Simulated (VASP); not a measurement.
GdO:

```xyz
2
Lattice="0.0000 2.7000 2.7000 2.7000 0.0000 2.7000 2.7000 2.7000 0.0000" Properties=species:S:1:pos:R:3 pbc="T T T"
Gd    0.0000    0.0000    0.0000
O     4.0500    4.0500    4.0500
```

Base run:

| Quantity | Value |
| --- | --- |
| Program | VASP 6.6.1 |
| Functional | HF |
| Potentials or basis | VASP PAW PBE potentials, release 64 (Gd, O) |
| Cutoff | 520 eV |
| k mesh | 5 × 5 × 5 |
| Occupations | fermi-dirac, width 0.05 eV |
| Spin | collinear spin, ferromagnetic start |
| Starting moments | [7.0, 0.0] μB |

Its results: band gap on the k mesh 6.16 eV (least direct gap 8.01 eV); pressure 4.6 GPa; net moment 8.00 μB per cell; site moments Gd +7.08; O +0.01 μB.

Q: The run is repeated on the same cell with these changes: functional from HF to r2SCANh; share of exact exchange from 1 to 0.1. What comes out?

A: Band gap on the k mesh zero (filled and empty bands overlap); pressure -2.5 GPa; net moment 7.98 μB per cell; site moments Gd +7.01; O +0.03 μB.

Caveats: some runs use coarse meshes; the PAW data sets were made with another functional, which shifts forces and pressure a little; spin-orbit coupling is left out, which moves the levels of the heavy elements; a cell with one magnetic atom can't hold antiferromagnetic order, which such compounds often take; the cell stands under pressure (at least some runs); an odd mesh through Γ misses points on the zone boundary, where band edges can lie (at least some runs).

Wall times with 2 atoms in the input: r2SCANh single point, 49 min; HF single point, 55 min. They ran on 4 MPI ranks of virtual AMD Turin. Launch command: `mpirun -np 4 vasp_std > vasp.out`. The times give a sense of scale, and aren't a controlled comparison. The hosts were shared with other jobs, which can slow a run.
